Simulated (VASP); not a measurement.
# GaCo (P4/mmm) in VASP: further runs, part 2 of 2

VASP 6.6.1. Earlier steps stand in the parts before.

### 4 Single point, PBEsol (strain +0.080 along x and y, +0.000 along z)

Input file INCAR:

```
SYSTEM = GaCo
ALGO = Fast
EDIFF = 1E-7
ENCUT = 520
GGA = PS
ISIF = 2
ISMEAR = 0
LASPH = .TRUE.
LCHARG = .FALSE.
LREAL = .FALSE.
LWAVE = .FALSE.
NBANDS = 18
NELM = 60
PREC = Accurate
SIGMA = 0.15
```

Input file KPOINTS:

```
k-points
0
G
  16 16 16
  0 0 0
```

Input file POSCAR:

```
GaCo
1.0
    3.1137480000      0.0000000000      0.0000000000
    0.0000000000      3.1137480000      0.0000000000
    0.0000000000      0.0000000000      2.8831000000
Ga Co
1 1
Direct
    0.5000000000      0.5000000000      0.5000000000
    0.0000000000      0.0000000000      0.0000000000
```

Potentials or basis: VASP PAW PBE potentials, release 64 (Ga_d, Co).

Launch:

```console
> cat potpaw_PBE.64/Ga_d/POTCAR potpaw_PBE.64/Co/POTCAR > POTCAR
> mpirun -np 1 vasp_std > vasp.out
```

OUTCAR:

```text
SYSTEM = GaCo
   EDIFF = 1E-7
   ENCUT = 520
   GGA = PS
   ISIF = 2
   ISMEAR = 0
   LASPH = .TRUE.
   LREAL = .FALSE.
   NELM = 60
   PREC = Accurate

 ion  position               nearest neighbor table
   1  0.500  0.500  0.500-   2 2.63   2 2.63   2 2.63   2 2.63   2 2.63   2 2.63   2 2.63   2 2.63

   2  0.000  0.000  0.000-   1 2.63   1 2.63   1 2.63   1 2.63   1 2.63   1 2.63   1 2.63   1 2.63

  LATTYP: Found a simple tetragonal cell.
 ALAT       =     3.1137480000
 C/A-ratio  =     0.9259259259

  Lattice vectors:

 A1 = (   3.1137480000,   0.0000000000,   0.0000000000)
 A2 = (   0.0000000000,   3.1137480000,   0.0000000000)
 A3 = (   0.0000000000,   0.0000000000,   2.8831000000)

Analysis of symmetry for initial positions (statically):
=====================================================================
 Subroutine PRICEL returns:
 Original cell was already a primitive cell.

 Routine SETGRP: Setting up the symmetry group for a
 simple tetragonal supercell.

 Subroutine GETGRP returns: Found 16 space group operations
 (whereof 16 operations were pure point group operations)
 out of a pool of 16 trial point group operations.

The static configuration has the point symmetry D_4h.

Analysis of symmetry for dynamics (positions and initial velocities):
=====================================================================
[... 157 lines left out ...]

  energy without entropy =      -11.27095694  energy(sigma->0) =      -11.28136843

 E-fermi :   7.5310     XC(G=0): -12.4453

 val. band max:        7.5307766753   @ k =   0.4375   0.1250   0.0000
 cond. band min:       7.5317599997   @ k =   0.5000   0.0625   0.1875
 fundamental gap:      0.0009833244
 Fermi energy:         7.5309853841

 k-point     1 :       0.0000    0.0000    0.0000
  band No.  band energies     occupation
      1      -7.3014      2.00000
      2      -7.2252      2.00000
      3      -7.0471      2.00000
      4      -7.0233      2.00000
      5      -7.0233      2.00000
      6      -3.2294      2.00000
[... 481 lines left out ...]
      5      -7.0224      2.00000
      6       0.1614      2.00000
[... 10 lines left out ...]
     17      20.9360      0.00000
     18      21.1934      0.00000

 [... further k-points ...]
[... 5 lines left out ...]
  --------------------------------------------------------------------------------------
  -------------------------------------------------------------------------------------
  Total       -4.5617009     -4.5617009     -3.6455227      0.0000000      0.0000000      0.0000000
  in kB     -261.4633124   -261.4633124   -208.9506681      0.0000000      0.0000000      0.0000000
  external PRESSURE =    -243.9590977 kB  Pullay stress =       0.0000000 kB

 VOLUME and BASIS-vectors are now :
 -----------------------------------------------------------------------------
  energy-cutoff  :      520.00
  volume of cell :       27.95
      direct lattice vectors                 reciprocal lattice vectors
     3.113748000  0.000000000  0.000000000     0.321156368  0.000000000  0.000000000
     0.000000000  3.113748000  0.000000000     0.000000000  0.321156368  0.000000000
     0.000000000  0.000000000  2.883100000     0.000000000  0.000000000  0.346848878

 POSITION                                       TOTAL-FORCE (eV/Angst)
 -----------------------------------------------------------------------------------
      1.55687      1.55687      1.44155         0.000000      0.000000      0.000000
      0.00000      0.00000      0.00000         0.000000      0.000000      0.000000
 -----------------------------------------------------------------------------------
    total drift:                                0.000000      0.000000     -0.000000

  FREE ENERGIE OF THE ION-ELECTRON SYSTEM (eV)
  ---------------------------------------------------
  free  energy   TOTEN  =       -11.2917799126 eV

  energy  without entropy=      -11.2709569448  energy(sigma->0) =      -11.28136843
```

Wall time 2.9 min (1 thread of AMD EPYC 7R13 (Zen 3), shared host); peak memory 0.29 GiB.

What came out:

- Free energy: -11.2918 eV
- Pressure: -24.4 GPa
- Band gap on the k mesh: zero (bands 11 and 12 overlap by 1.08 eV)

Levels at points of the mesh, in eV from the Fermi level:
```csv
k point,band 8,band 9,band 10,band 11,band 12,band 13,band 14,band 15
"(0.00, 0.00, 0.00)",-1.94,-0.61,-0.40,-0.40,3.96,3.96,6.45,9.00
"(0.50, 0.00, 0.00)",-1.77,-1.46,-0.98,-0.39,-0.02,8.48,10.27,10.45
"(0.50, 0.50, 0.00)",-2.78,-2.11,-0.70,-0.70,-0.23,1.46,2.16,11.31
"(0.00, 0.00, 0.50)",-1.64,-1.41,-1.41,-0.57,0.50,9.15,9.15,10.88
"(0.50, 0.00, 0.50)",-2.12,-1.85,-0.99,-0.93,-0.08,1.74,2.93,9.65
"(0.50, 0.50, 0.50)",-3.18,-0.18,-0.17,0.01,3.68,3.70,3.72,3.72
```

Caveat: the cell differs from its parent crystal (strain +0.080 along x and y, +0.000 along z); the cell stands under tension; the PAW data sets were made with another functional, which shifts forces and pressure a little; the run has no spin polarisation. Spin polarisation is off, so any magnetic state and its effect on volume and gap are missing.

### 5 Summary

| cell | further INCAR settings | gap on the mesh (eV) | pressure (GPa) |
| --- | --- | --- | --- |
| a = 2.883, b = 2.883, c = 3.114 Å, 2 atoms | ALGO = Fast; EDIFF = 1e-06; NBANDS = 18 | none | -17.8 |
| a = 2.998, b = 2.998, c = 2.883 Å, 2 atoms | ALGO = Fast; EDIFF = 1e-06; NBANDS = 18 | none | -17.9 |
| a = 3.114, b = 3.114, c = 2.883 Å, 2 atoms | ALGO = Fast; EDIFF = 1e-07; NBANDS = 18 | none | -24.4 |

Alike in all rows: task single point; level PBEsol; potentials or basis VASP PAW PBE potentials, release 64 (Ga_d, Co); no spin polarisation; k mesh 16 × 16 × 16; cutoff (eV) 520; smearing gaussian 0.15 eV.

Caveats: the cell stands under tension; the PAW data sets were made with another functional, which shifts forces and pressure a little; the run has no spin polarisation.

Total energies depend on the potentials used, so only differences within one code and one set of settings carry meaning.
